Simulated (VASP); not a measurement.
## Si3Ge: single point with PBE

Crystal: Si3Ge.

```xyz
4
Lattice="4.0205 0.0000 0.0000 0.0000 4.0205 0.0000 0.0000 0.0000 4.0205" Properties=species:S:1:pos:R:3 pbc="T T T"
Si    0.0000    2.0102    2.0102
Si    2.0102    0.0000    2.0102
Si    2.0102    2.0102    0.0000
Ge    0.0000    0.0000    0.0000
```

| Item | Value |
| --- | --- |
| Program | VASP 6.6.1 |
| Task | single point |
| Functional | PBE |
| Potentials or basis | VASP PAW PBE potentials, release 64 (Si, Ge_d) |
| Cutoff | 500 eV |
| k mesh | 4 × 4 × 4 |
| Occupations | gaussian, width 0.1 eV |
| Spin | no spin polarisation |
| Dipole correction | no |
| Further INCAR settings | ALGO = Normal; EDIFF = 1e-06; NBANDS = 21 |

```yaml
Pressure: 0.5 GPa
Band_gap_on_the_k_mesh: zero (band 13 reaches 11.43 eV, above the bottom of band 14 at 7.53 eV)
```

Levels at points of the mesh, in eV from the Fermi level:
```
           k point  band 10  band 11  band 12  band 13  band 14  band 15  band 16  band 17
(0.00, 0.00, 0.00)    -4.92    -4.50    -4.50     2.71     2.71     2.71     2.96     2.96
(0.50, 0.00, 0.00)    -2.78    -2.78    -2.65    -2.65    -1.19    -0.98     4.86     4.90
(0.50, 0.50, 0.00)    -0.66    -0.58    -0.48    -0.46    -0.46    -0.18    -0.18    -0.13
(0.50, 0.50, 0.50)    -6.38    -6.38    -6.38    -6.28     7.41     7.41     7.41     7.50
```

Wall time 14 s on 1 thread of Intel Xeon 8259CL, with other jobs on the host, peak memory 0.17 GiB.

Caveat: the k points lie up to 0.39 Å⁻¹ apart.
